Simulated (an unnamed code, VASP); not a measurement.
**Ca3CdF8: VASP beside the unnamed code**

Contents of POSCAR:

```
Ca3CdF8
1.0
    3.8394894788     -5.4268059868      0.0000000000
    3.8394894788      5.4268059868      0.0000000000
    0.0000000000      0.0000000000      3.8351425903
Cd F Ca
1 8 3
Direct
    0.0000000000      0.0000000000      0.0000000000
    0.3746346776      0.6253653224      0.5000000000
    0.1243384212      0.8756615788      0.5000000000
    0.8757082325      0.6261540446      0.0000000000
    0.6261540446      0.8757082325      0.0000000000
    0.3738459554      0.1242917675      0.0000000000
    0.1242917675      0.3738459554      0.0000000000
    0.8756615788      0.1243384212      0.5000000000
    0.6253653224      0.3746346776      0.5000000000
    0.5000000000      0.0000000000      0.5000000000
    0.0000000000      0.5000000000      0.5000000000
    0.5000000000      0.5000000000      0.0000000000
```

INCAR.step1

```
ALGO = Normal ; EDIFF = 1E-5
ENCUT = 520 ; GGA = PE
ISIF = 2 ; ISMEAR = 0
KPAR = 4 ; LASPH = T
LCHARG = F ; LREAL = F
LWAVE = T ; NBANDS = 61
NELM = 60 ; PREC = Accurate
SIGMA = 0.01
```

INCAR.step2

```
ALGO = Normal ; EDIFF = 1E-6
ENCUT = 520 ; GGA = PE
HFSCREEN = 0.2079 ; ISIF = 2
ISMEAR = 0 ; ISTART = 1
KPAR = 4 ; LASPH = T
LCHARG = F ; LHFCALC = T
LREAL = F ; LWAVE = F
NBANDS = 61 ; NELM = 60
PREC = Accurate ; PRECFOCK = Fast
SIGMA = 0.01
```

Contents of KPOINTS:

```
k-points
0
Gamma
  2 2 4
```

Input for the unnamed code:

```yaml
crystal:
  lattice:
    - [3.8394894788, -5.4268059868, 0.0]
    - [3.8394894788, 5.4268059868, 0.0]
    - [0.0, 0.0, 3.8351425903]
  atoms:
    - { symbol: Cd, position: [0.0, 0.0, 0.0] }
    - { symbol: F, position: [0.3746346776, 0.6253653224, 0.5] }
    - { symbol: F, position: [0.1243384212, 0.8756615788, 0.5] }
    - { symbol: Ca, position: [0.5, 0.0, 0.5] }
    - { symbol: F, position: [0.8757082325, 0.6261540446, 0.0] }
    - { symbol: F, position: [0.6261540446, 0.8757082325, 0.0] }
    - { symbol: Ca, position: [0.0, 0.5, 0.5] }
    - { symbol: F, position: [0.3738459554, 0.1242917675, 0.0] }
    - { symbol: F, position: [0.1242917675, 0.3738459554, 0.0] }
    - { symbol: Ca, position: [0.5, 0.5, 0.0] }
    - { symbol: F, position: [0.8756615788, 0.1243384212, 0.5] }
    - { symbol: F, position: [0.6253653224, 0.3746346776, 0.5] }
kpoints:
  mp_grid: { grid: [2, 2, 4] }
  band_path:
    path:
      - [0.0, 0.0, 0.0]
      - [-0.5, 0.5, 0.0]
      - [-0.3751406428, 0.6248593572, 0.0]
      - [0.3751406428, 0.3751406428, 0.0]
      - [0.0, 0.0, 0.5]
      - [0.3751406428, 0.3751406428, 0.5]
      - [-0.3751406428, 0.6248593572, 0.5]
      - [-0.5, 0.5, 0.5]
      - [0.0, 0.5, 0.0]
      - [-0.125, 0.125, -0.5]
    npoints: 1
hamiltonian:
  xc: hse06
scf:
  occupations: { method: fixed }
  n_extra_bands: 7
output:
  forces: true
  stress: true
  eigenvalues: true
  write_density: true
  write_potential: true
  elf: true
  volumetric_format: npy
```

Alike in both runs: task single point; functional HSE06; k mesh 2 × 2 × 4; no spin polarisation.

|  | VASP | unnamed code |
| --- | --- | --- |
| version | VASP 6.6.1 | unnamed code |
| potentials or method | VASP PAW PBE potentials, release 64 (Cd, F, Ca_sv) | plane waves, PAW |
| plane-wave cutoff (eV) | 520 | 420 |
| occupations | gaussian, width 0.01 eV | fixed |
| valence electrons in the cell | 98 | 106 |

|  | VASP | unnamed code | unnamed code less VASP |
| --- | --- | --- | --- |
| gap on the k mesh at the Fermi level (eV) | 7.41 | 7.44 | +0.033 |
| pressure (GPa) | 2.0 | 1.5 | -0.56 |
| rms of the force components (eV/Å) | 0.011 | 0.005 | -0.0060 |

VASP's potentials hold 98 valence electrons a cell and the unnamed code's 106, so a difference there can come from the potentials and not from the codes. The unnamed code's warnings: stress exchange threshold loose, stress scf threshold loose.

The k mesh is coarse, so the values compare programs but aren't converged.

How long it took:

|  | VASP | unnamed code |
| --- | --- | --- |
| wall time | not given | 24 s |
| run on | 4 cores (one MPI rank each) | 2 threads |
| processor | Intel Xeon Platinum 8488C (Sapphire Rapids) | AMD EPYC 7R13 (Zen 3) |
| GPUs | none | 1 NVIDIA H100 GPU |
| launch command | `mpirun -np 4 vasp_std > vasp.out` | not recorded |

Each time is that of a single run on a host shared with other jobs, which can slow it. A run may also have computed things that aren't shown. The unnamed code was a development build. These times show the scale of the cost.
